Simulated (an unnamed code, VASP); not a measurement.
## W in VASP and in the unnamed code

```
W
1.0
    -1.62450    1.62450    1.62450
     1.62450   -1.62450    1.62450
     1.62450    1.62450   -1.62450
W
1
Direct
  0.00000 0.00000 0.00000
```

Change from the starting cell: strain +0.030 along x and y, +0.030 along z, atoms carried along.

Alike in both runs: task single point; functional PBEsol; k mesh 26 × 26 × 26; occupations gaussian, width 0.15 eV; no spin polarisation.

|  | VASP | unnamed code |
| --- | --- | --- |
| version | VASP 6.6.1 | unnamed code |
| potentials or method | VASP PAW PBE potentials, release 64 (W_sv) | scalar-relativistic, plane waves, PAW |
| plane-wave cutoff (eV) | 520 | 420 |
| valence electrons in the cell | 14 | 14 |

VASP gave:

```
gap on the k mesh at the Fermi level (eV) : none
pressure (GPa)                            : -23.5
```

What did the unnamed code give for the same quantities?

gap on the k mesh at the Fermi level (eV): none; pressure (GPa): -23.8.

VASP's potentials were made for PBE, not for PBEsol. A gap of «none» marks a metal or a gap that the smearing closes. With one functional, cell and mesh, what is left measures potentials, basis and numerics.

Spin-orbit coupling is off throughout.

Run times:

- unnamed code: 7.1 s of wall time on 2 threads of an Intel Xeon at 2.5 GHz (Skylake/Cascade Lake), started by `dft run input.yaml --threads 2 --pin off --max-ram 5120MiB --backend cpu --events-out ev --progress --plain --runs-dir out`.

Each time is that of a single run on a shared host, so it is rough. A run may also have computed things that aren't shown. The unnamed code was a development build.
